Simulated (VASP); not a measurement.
A run of VASP 6.6.1:

INCAR

```
SYSTEM = RbNa3Te2
ALGO = Normal
EDIFF = 1E-7
ENCUT = 520
GGA = PE
ISIF = 2
ISMEAR = 0
LASPH = .TRUE.
LCHARG = .FALSE.
LREAL = .FALSE.
LWAVE = .FALSE.
NBANDS = 30
NELM = 60
PREC = Accurate
SIGMA = 0.02
```

KPOINTS

```
k-points
0
G
  6 6 4
  0 0 0
```

The input POSCAR:

```
RbNa3Te2
1.0
    5.1188602841      0.0000000000      0.0000000000
   -2.5594301421      4.4330630445      0.0000000000
    0.0000000000      0.0000000000      8.0020226091
Rb Na Te
1 3 2
Direct
    0.0000000000      0.0000000000      0.0000000000
    0.3333333333      0.6666666667      0.3296237634
    0.6666666667      0.3333333333      0.6703762366
    0.0000000000      0.0000000000      0.5000000000
    0.3333333333      0.6666666667      0.7253823670
    0.6666666667      0.3333333333      0.2746176330
```

Potentials or basis: VASP PAW PBE potentials, release 64 (Rb_sv, Na_pv, Te).

Run with:

```bash
$ cat potpaw_PBE.64/Rb_sv/POTCAR potpaw_PBE.64/Na_pv/POTCAR potpaw_PBE.64/Te/POTCAR > POTCAR
$ mpirun -np 1 vasp_std > vasp.out
```

Hardware: 1 thread of Intel Xeon 8259CL, with other jobs on the host.

Estimate the wall time of this run.

Wall time 3.4 min on 1 thread of Intel Xeon 8259CL (shared host), peak memory 0.36 GiB. Counts: scf iterations 14, k points 24.
